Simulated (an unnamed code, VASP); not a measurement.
Two plane-wave programs on MgS

```
CELL_PARAMETERS angstrom
0.06384 2.83088 2.83088
2.83088 0.06384 2.83088
2.89471 2.89471 0.00000
ATOMIC_POSITIONS crystal
Mg 0.00422 0.00422 0.99578
S 0.24578 0.24578 0.25422
```

Change from the starting cell: shear_xy strain +4.5%.

Alike in both runs: task single point; functional HSE06; k mesh 6 × 6 × 6; no spin polarisation.

|  | VASP | unnamed code |
| --- | --- | --- |
| version | VASP 6.6.1 | unnamed code |
| potentials or method | VASP PAW PBE potentials, release 64 (Mg, S) | plane waves, PAW |
| plane-wave cutoff (eV) | 520 | 420 |
| occupations | gaussian, width 0.01 eV | fixed |
| valence electrons in the cell | 8 | 16 |

|  | VASP | unnamed code | unnamed code less VASP |
| --- | --- | --- | --- |
| gap on the k mesh at the Fermi level (eV) | 4.34 | 4.36 | +0.017 |
| pressure (GPa) | -0.2 | 0.0 | +0.17 |
| traceless stress, the component that is largest in VASP (GPa) | -1.44 | -1.43 | +0.006 |

VASP's potentials hold 8 valence electrons a cell and the unnamed code's 16, so a difference there can come from the potentials and not from the codes. The unnamed code's warnings: stress exchange threshold loose, stress scf threshold loose.
